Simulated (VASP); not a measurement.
Input of a VASP 6.6.1 run:

File INCAR:

```
ALGO = Normal ; EDIFF = 1E-6
ENCUT = 600 ; GGA = PS
GGA_COMPAT = False ; ISIF = 2
ISMEAR = -1 ; LASPH = True
LCHARG = True ; LELF = True
LREAL = False ; LVHAR = True
LWAVE = False ; NBANDS = 15
NELM = 120 ; PREC = Accurate
SIGMA = 0.05
```

Contents of KPOINTS:

```
k-points
0
Gamma
  16 16 16
```

The input POSCAR:

```
ZrC
1.0
    0.0000000000      2.2060396123      2.2060396123
    2.2060396123      0.0000000000      2.2060396123
    2.2060396123      2.2060396123      0.0000000000
Zr C
1 1
Direct
    0.0000000000      0.0000000000      0.0000000000
    0.5000000000      0.5000000000      0.5000000000
```

Potentials or basis: VASP PAW PBE potentials, release 64 (Zr_sv, C).

Launch:

```bash
$ cat potpaw_PBE.64/Zr_sv/POTCAR potpaw_PBE.64/C/POTCAR > POTCAR
$ mpirun -np 1 vasp_std > vasp.out
```

(1) Estimate the pressure.

(2) Estimate the band gap on the k mesh.

Answers

(1) 56.7 GPa.

(2) zero (bands 8 and 9 overlap by 1.37 eV).

Caveat: the cell stands under pressure; the PAW data sets were made with another functional, which shifts forces and pressure a little.

Timing: the PBEsol single point behind this (2 atoms in its input) took 2.1 min of wall time on one MPI rank of Intel Xeon 8259CL. The host was shared with other jobs, which can slow a run.
